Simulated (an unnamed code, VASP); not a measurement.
**One calculation of ZnCu2SnS4, two programs**

```
Cu Zn Sn S
1.0
    -2.78786    2.78786    5.57490
     2.78786   -2.78786    5.57490
     2.78786    2.78786   -5.57490
Cu Zn Sn S
2 1 1 4
Direct
  0.00000 0.00000 0.00000
  0.75000 0.25000 0.50000
  0.25000 0.75000 0.50000
  0.50000 0.50000 0.00000
  0.10427 0.62887 0.99191
  0.37113 0.36304 0.47540
  0.63696 0.11236 0.00809
  0.88764 0.89573 0.52460
```

Alike in both runs: task single point; functional PBE; k mesh 6 × 6 × 6; no spin polarisation.

|  | VASP | unnamed code |
| --- | --- | --- |
| version | VASP 6.6.1 | unnamed code |
| potentials or method | VASP PAW PBE potentials, release 64 (Cu, Zn, Sn_d, S) | plane waves, PAW |
| plane-wave cutoff (eV) | 520 | 420 |
| occupations | gaussian, width 0.01 eV | fixed |
| valence electrons in the cell | 72 | 88 |

The unnamed code gave:

```
gap on the k mesh at the Fermi level (eV) : 0.06
pressure (GPa)                            : -3.5
rms of the force components (eV/Å)        : 0.039
```

Q: Which values does VASP return?

A: gap on the k mesh at the Fermi level (eV): 0.06; pressure (GPa): -3.5; rms of the force components (eV/Å): 0.052.

Atom by atom the forces differ by 0.013 eV/Å (rms over components). VASP's potentials hold 72 valence electrons a cell and the unnamed code's 88, so a difference there can come from the potentials and not from the codes.

Time and hardware:

- unnamed code: 16 s of wall time on 2 threads of an Arm Neoverse V2, started by `dft run input.yaml --threads 2 --pin off --max-ram 3686MiB --backend cpu --events-out ev --progress --plain --runs-dir out`.

Each run was timed once on a host shared with other jobs, which can slow it. A run may also have computed things that aren't shown. The unnamed code was a development build. These times show the scale of the cost.
